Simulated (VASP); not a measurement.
# Al in VASP: single point with LDA

Aim: the single point of Al with LDA.

Everything below comes from runs of VASP 6.6.1. Logs are shortened: lines on timing, memory, paths and dates and some standing lists are left out, and cuts for length are marked.

## 1. The cell of the first run

The cell holds a slab with vacuum, 12 atoms: a = 2.832 Å, b = 8.011 Å, c = 26.553 Å, α = 90.00°, β = 90.00°, γ = 90.00°.

## 2. Single point, LDA

File INCAR:

```
SYSTEM = Al
ALGO     = Normal         ! electronic algorithm
DIPOL    = 0.5 0.5 0.649
EDIFF    = 1E-6           ! SCF threshold, eV
ENCUT    = 400            ! plane-wave cutoff, eV
GGA      = CA             ! functional
GGA_COMPAT= .False.      
IDIPOL   = 3            
ISIF     = 2              ! what is computed and relaxed
ISMEAR   = 1              ! smearing method
LASPH    = .True.         ! aspherical terms in the spheres
LCHARG   = .False.        ! write CHGCAR
LDIPOL   = .True.       
LREAL    = .False.        ! projectors in reciprocal space
LWAVE    = .False.        ! write WAVECAR
NBANDS   = 30             ! bands
NELM     = 120            ! most SCF steps
NELMDL   = -8           
PREC     = Accurate       ! precision mode
SIGMA    = 0.1            ! smearing width, eV
```

File KPOINTS:

```
k-points
0
Gamma
  12 4 1
  0 0 0
```

File POSCAR:

```
Al
1.0
    2.8323626117      0.0000000000      0.0000000000
    0.0000000000      8.0111312611      0.0000000000
    0.0000000000      0.0000000000     26.5533596423
Al
12
Direct
    0.0000000000      0.7500000000      0.5322082528
    0.0000000000      0.0874893080      0.5359904003
    0.0000000000      0.4125106920      0.5359904003
    0.5000000000      0.9161900327      0.6081243617
    0.5000000000      0.2500000000      0.6129509510
    0.5000000000      0.5838099673      0.6081243617
    0.0000000000      0.0827141385      0.6882478324
    0.0000000000      0.4172858615      0.6882478324
    0.0000000000      0.7500000000      0.6862066900
    0.5000000000      0.2500000000      0.7658816404
    0.5000000000      0.5841963097      0.7649209057
    0.5000000000      0.9158036903      0.7649209057
```

Potentials or basis: VASP PAW LDA potentials, release 64 (Al).

The run is started by

```sh
> cat potpaw_LDA.64/Al/POTCAR > POTCAR
> mpirun -np 1 vasp_std > vasp.out
```

OUTCAR:

```text
SYSTEM = Al
   EDIFF = 1E-6
   ENCUT = 400
   GGA = CA
   ISIF = 2
   ISMEAR = 1
   LASPH = .True.
   LREAL = .False.
   NELM = 120
   NELMDL = -8
   PREC = Accurate

 ion  position               nearest neighbor table
   1  0.000  0.750  0.532-   2 2.71   3 2.71   4 2.80   6 2.80   4 2.80   6 2.80
   2  0.000  0.087  0.536-   3 2.60   1 2.71   4 2.75   4 2.75   5 2.81   5 2.81
   3  0.000  0.413  0.536-   2 2.60   1 2.71   6 2.75   6 2.75   5 2.81   5 2.81
   4  0.500  0.916  0.608-   6 2.66   5 2.68   2 2.75   2 2.75   1 2.80   1 2.80   9 2.84   9 2.84
                             7 2.88   7 2.88
   5  0.500  0.250  0.613-   4 2.68   6 2.68   7 2.79   8 2.79   7 2.79   8 2.79   2 2.81   3 2.81
                             2 2.81   3 2.81
   6  0.500  0.584  0.608-   4 2.66   5 2.68   3 2.75   3 2.75   1 2.80   1 2.80   9 2.84   9 2.84
                             8 2.88   8 2.88
   7  0.000  0.083  0.688-   9 2.67   8 2.68   5 2.79   5 2.79  12 2.82  12 2.82  10 2.84  10 2.84
                             4 2.88   4 2.88
   8  0.000  0.417  0.688-   9 2.67   7 2.68   5 2.79   5 2.79  11 2.82  11 2.82  10 2.84  10 2.84
                             6 2.88   6 2.88
   9  0.000  0.750  0.686-   7 2.67   8 2.67   4 2.84   6 2.84   4 2.84   6 2.84  11 2.85  12 2.85
                            11 2.85  12 2.85
  10  0.500  0.250  0.766-  11 2.68  12 2.68   7 2.84   8 2.84   7 2.84   8 2.84
  11  0.500  0.584  0.765-  12 2.66  10 2.68   8 2.82   8 2.82   9 2.85   9 2.85
  12  0.500  0.916  0.765-  11 2.66  10 2.68   7 2.82   7 2.82   9 2.85   9 2.85

  LATTYP: Found a simple orthorhombic cell.
 ALAT       =     2.8323626117
 B/A-ratio  =     2.8284271329
 C/A-ratio  =     9.3749859332

  Lattice vectors:

 A1 = (   2.8323626117,   0.0000000000,   0.0000000000)
 A2 = (   0.0000000000,   8.0111312611,   0.0000000000)
 A3 = (   0.0000000000,   0.0000000000,  26.5533596423)

Analysis of symmetry for initial positions (statically):
=====================================================================
 Subroutine PRICEL returns:
 Original cell was already a primitive cell.

 Routine SETGRP: Setting up the symmetry group for a
 simple orthorhombic supercell.

 Subroutine GETGRP returns: Found  4 space group operations
 (whereof  2 operations were pure point group operations)
 out of a pool of  8 trial point group operations.

The static configuration has the point symmetry C_1h.
 The point group associated with its full space group is C_2v.

Analysis of symmetry for dynamics (positions and initial velocities):
=====================================================================
 Subroutine PRICEL returns:
[... 147 lines left out ...]
  volume/ion in A,a.u.               =      50.21       338.83
  Fermi-wavevector in a.u.,A,eV,Ry     =   0.640012  1.209448  5.573159  0.409616
  Thomas-Fermi vector in A             =   1.705878
   LORBIT       =      0    0 simple, 1 ext, 2 COOP (PROOUT), +10 PAW based schemes
   GGA     = CA    functional components
   LHFCALC =     F    Hartree Fock is set to
   AEXX    =    0.0000 exact exchange contribution
   IVDW    =     0    specifies the selected vdW correction
   LEPSILON=     F    determine dielectric tensor
   LRPA    =     F    only Hartree local field effects (RPA)
 non-spin polarized calculation
 Methfessel and Paxton  Order N= 1 SIGMA  =   0.10
  energy-cutoff  :      400.00
  volume of cell :      602.51
 maximum number of plane-waves:     11042
   NGX =  9   NGY = 27   NGZ = 87

 dipolmoment           0.000000      0.000000      0.003390 electrons x Angstroem

 number of electron      35.9999998 magnetization

 dipolmoment           0.000000      0.000000     -0.002983 electrons x Angstroem

 Free energy of the ion-electron system (eV)
  ---------------------------------------------------
  ext. energy  EPLUGINS =         0.00000000
  ---------------------------------------------------
  free energy    TOTEN  =       -47.01246396 eV

  energy without entropy =      -47.01367830  energy(sigma->0) =      -47.01286874

 E-fermi :  -0.3631     XC(G=0):  -4.0291

 val. band max:       -0.3932189710   @ k =   0.3333   0.5000   0.0000
 cond. band min:      -0.3337052708   @ k =   0.0833   0.2500   0.0000
 fundamental gap:      0.0595137002
 Fermi energy:        -0.3630535427

 k-point     1 :       0.0000    0.0000    0.0000
  band No.  band energies     occupation
      1     -11.5155      2.00000
      2     -10.1775      2.00000
      3      -9.2582      2.00000
      4      -9.2262      2.00000
      5      -8.0054      2.00000
      6      -7.9339      2.00000
[... 682 lines left out ...]
     29       2.0923      0.00000
     30       2.1093      0.00000

------------------------ aborting loop because EDIFF is reached ----------------------------------------

 vacuum level on the upper side and lower side of the slab       (xc-potential included)        -0.143        -0.123

  FORCE on cell =-STRESS in cart. coord.  units (eV):
  Direction    XX          YY          ZZ          XY          YZ          ZX
  --------------------------------------------------------------------------------------
  -------------------------------------------------------------------------------------
  Total       -5.7584337      4.0730728      2.7177256      0.0000000      0.0000000      0.0000000
  in kB      -15.3127352     10.8310504      7.2269328      0.0000000      0.0000000      0.0000000
  external PRESSURE =       0.9150826 kB  Pullay stress =       0.0000000 kB

 VOLUME and BASIS-vectors are now :
 -----------------------------------------------------------------------------
  energy-cutoff  :      400.00
  volume of cell :      602.51
      direct lattice vectors                 reciprocal lattice vectors
     2.832362612  0.000000000  0.000000000     0.353062138  0.000000000  0.000000000
     0.000000000  8.011131261  0.000000000     0.000000000  0.124826316  0.000000000
     0.000000000  0.000000000 26.553359642     0.000000000  0.000000000  0.037660018

 POSITION                                       TOTAL-FORCE (eV/Angst)
 -----------------------------------------------------------------------------------
      0.00000      6.00835     14.13192         0.000000      0.000000     -0.193399
      0.00000      0.70089     14.23235         0.000000     -0.182450     -0.307816
      0.00000      3.30468     14.23235         0.000000      0.182450     -0.307816
      1.41618      7.33972     16.14774         0.000000     -0.006339      0.230108
      1.41618      2.00278     16.27591         0.000000      0.000000     -0.067509
      1.41618      4.67698     16.14774         0.000000      0.006339      0.230108
      0.00000      0.66263     18.27529         0.000000     -0.044775      0.081565
      0.00000      3.34293     18.27529         0.000000      0.044775      0.081565
      0.00000      6.00835     18.22109         0.000000      0.000000      0.106389
      1.41618      2.00278     20.33673         0.000000      0.000000      0.051043
      1.41618      4.68007     20.31122         0.000000     -0.003481      0.047880
      1.41618      7.33662     20.31122         0.000000      0.003481      0.047880
 -----------------------------------------------------------------------------------
    total drift:                               -0.000000      0.000000     -0.000078

  FREE ENERGIE OF THE ION-ELECTRON SYSTEM (eV)
  ---------------------------------------------------
  free  energy   TOTEN  =       -47.0124639606 eV

  energy  without entropy=      -47.0136783040  energy(sigma->0) =      -47.01286874

 vacuum level on the upper side and lower side of the slab         3.928         3.948
```

stdout:

```text
POSCAR found type information on POSCAR Al
 POSCAR found :  1 types and      12 ions
 scaLAPACK will be used
 LDA part: xc-table for (Slater(with rela. corr.)+CA(PZ))
 , standard interpolation
 POSCAR, INCAR and KPOINTS ok, starting setup
 FFT: planning ... GRIDC
 FFT: planning ... GRID_SOFT
 FFT: planning ... GRID
 WAVECAR not read
 entering main loop
```

It took 8.2 min on 1 thread of Intel Xeon (Emerald Rapids), shared host; peak memory 0.42 GiB.

What came out:

* Free energy: -47.0125 eV
* Largest force: 0.358 eV/Å
* Band gap on the k mesh: zero (bands 18 and 19 overlap by 1.19 eV)

Forces on the atoms (eV/Å):
```
Al   0.000  0.000 -0.193
Al   0.000 -0.182 -0.308
Al   0.000  0.182 -0.308
Al   0.000 -0.006  0.230
Al   0.000  0.000 -0.068
Al   0.000  0.006  0.230
Al   0.000 -0.045  0.082
Al   0.000  0.045  0.082
Al   0.000  0.000  0.106
Al   0.000  0.000  0.051
Al   0.000 -0.003  0.048
Al   0.000  0.003  0.048
```

The gap in the log of VASP goes by the Fermi energy; the results here count the filled bands.